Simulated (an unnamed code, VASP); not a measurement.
One calculation of Cu3O2, two programs

```xyz
5
Lattice="-2.0230 2.0230 3.6736 2.0230 -2.0230 3.6736 2.0230 2.0230 -3.6736" Properties=species:S:1:pos:R:3 pbc="T T T"
Cu    0.0000    0.0000    0.0000
Cu    0.0000    2.0230    1.8368
Cu    2.0230    0.0000    1.8368
O     0.0000    2.0230    0.0000
O     2.0230    0.0000    0.0000
```

Alike in both runs: task relaxation of cell and atoms; functional PBEsol; k mesh 9 × 9 × 9; occupations fermi-dirac, width 0.05 eV; no spin polarisation.

```csv
,VASP,unnamed code
version,VASP 6.6.1,unnamed code
potentials or method,"VASP PAW PBE potentials, release 64 (Cu, O)",unnamed-code PAW
plane-wave cutoff (eV),600,420
valence electrons in the cell,45,69
```

The unnamed code gave:

* gap on the k mesh at the Fermi level, each at its own relaxed structure (eV): none
* relaxed volume (Å³/atom): 11.44
* relaxed length of the cell vector where the two differ most in proportion (Å): 4.589

Q: What did VASP give for the same quantities?

A: gap on the k mesh at the Fermi level, each at its own relaxed structure (eV): none; relaxed volume (Å³/atom): 11.48; relaxed length of the cell vector where the two differ most in proportion (Å): 4.597.

VASP's potentials were made for PBE, not for PBEsol. A gap of «none» marks a metal or a gap that the smearing closes. VASP's potentials hold 45 valence electrons a cell and the unnamed code's 69, so a difference there can come from the potentials and not from the codes.

Noted on the unnamed code's run: the plane-wave basis is chosen anew once the cell has moved, so the energies of steps on either side of that aren't comparable.

Run times:

|  | VASP | unnamed code |
| --- | --- | --- |
| wall time | not given | 45 s |
| run on | 1 core | 2 threads |
| processor | AMD EPYC 7R32 (Zen 2) | Arm Neoverse V1 |
| launch command | `mpirun -np 1 vasp_std > vasp.out` | `dft run input.yaml --threads 2 --pin off --max-ram 5632MiB --backend cpu --events-out ev --progress --plain --runs-dir out` |

Each run was timed once on a shared host, so it is rough. The unnamed code's time covers its whole relaxation, of 7 steps. The unnamed code was a development build.
